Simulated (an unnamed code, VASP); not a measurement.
## One calculation of Al3SiSe4, two programs

INCAR

```
ALGO     = Normal         # electronic algorithm
EDIFF    = 1E-6           # SCF threshold, eV
ENCUT    = 520            # plane-wave cutoff, eV
GGA      = PE             # functional
ISIF     = 2              # what is computed and relaxed
ISMEAR   = 0              # smearing method
LASPH    = True           # aspherical terms in the spheres
LCHARG   = True           # write CHGCAR
LELF     = True           # ELF
LREAL    = False          # projectors in reciprocal space
LVHAR    = True         
LWAVE    = False          # write WAVECAR
NBANDS   = 28             # bands
NELM     = 100            # most SCF steps
PREC     = Accurate       # precision mode
SIGMA    = 0.2            # smearing width, eV
```

Contents of KPOINTS:

```
k-points
0
Gamma
  4 4 4
```

POSCAR

```
Al3SiSe4
1.0
    5.4721629153      0.0000000000      0.0000000000
    0.0000000000      5.4721629153      0.0000000000
   -2.7360814577     -2.7360814577      5.4561407662
Al Si Se
3 1 4
Direct
    0.2500000000      0.7500000000      0.5000000000
    0.0000000000      0.0000000000      1.0000000000
    0.7500000000      0.2500000000      0.5000000000
    0.5000000000      0.5000000000      0.0000000000
    0.0000000000      0.5000000000      0.0000000000
    0.7522503905      0.7522503905      0.5045007811
    0.5000000000      0.0000000000      0.0000000000
    0.2477496095      0.2477496095      0.4954992189
```

Input for the unnamed code:

```yaml
crystal:
  lattice:
    - [5.4721629153, 0.0, 0.0]
    - [0.0, 5.4721629153, 0.0]
    - [-2.7360814577, -2.7360814577, 5.4561407662]
  atoms:
    - { symbol: Al, position: [0.25, 0.75, 0.5] }
    - { symbol: Al, position: [0.0, 0.0, 1.0] }
    - { symbol: Al, position: [0.75, 0.25, 0.5] }
    - { symbol: Si, position: [0.5, 0.5, 0.0] }
    - { symbol: Se, position: [0.0, 0.5, 0.0] }
    - { symbol: Se, position: [0.7522503905, 0.7522503905, 0.5045007811] }
    - { symbol: Se, position: [0.5, 0.0, 0.0] }
    - { symbol: Se, position: [0.2477496095, 0.2477496095, 0.4954992189] }
basis:
  ecutwfc: 420
kpoints:
  mp_grid: { grid: [4, 4, 4] }
hamiltonian:
  xc: pbe
scf:
  occupations: { method: gaussian, width: 0.2 }
  lower_state_search: "off"
output:
  forces: true
  stress: true
  eigenvalues: true
```

Alike in both runs: task single point; functional PBE; k mesh 4 × 4 × 4; occupations gaussian, width 0.2 eV; no spin polarisation.

|  | VASP | unnamed code |
| --- | --- | --- |
| version | VASP 6.6.1 | unnamed code |
| potentials or method | VASP PAW PBE potentials, release 64 (Al, Si, Se) | scalar-relativistic, plane waves, PAW |
| plane-wave cutoff (eV) | 520 | 420 |
| valence electrons in the cell | 37 | 77 |

```tsv
	VASP	unnamed code	unnamed code less VASP
gap on the k mesh at the Fermi level (eV)	none	none	-
pressure (GPa)	0.1	0.1	-0.03
traceless stress, the component that is largest in VASP (GPa)	-0.36	-0.37	-0.003
rms of the force components (eV/Å)	0.053	0.053	-0.0003
```

Atom by atom the forces differ by 0.000 eV/Å (rms over components). A gap of «none» marks a metal or a gap that the smearing closes. VASP's potentials hold 37 valence electrons a cell and the unnamed code's 77, so a difference there can come from the potentials and not from the codes.

Cost of the runs:

|  | unnamed code | VASP |
| --- | --- | --- |
| wall time | 6.4 s | not given |
| run on | 1 thread | 1 core |
| processor | Arm Neoverse V2 | Intel Xeon 6975P-C (Granite Rapids) |
| launch command | `dft run input.yaml --threads 1 --pin off --max-ram 2560MiB --backend cpu --events-out ev --progress --plain --runs-dir out` | `mpirun -np 1 vasp_std > vasp.out` |

Each run was timed once on a host shared with other jobs, which can slow it. A run may also have computed things that aren't shown. The unnamed code was a development build.
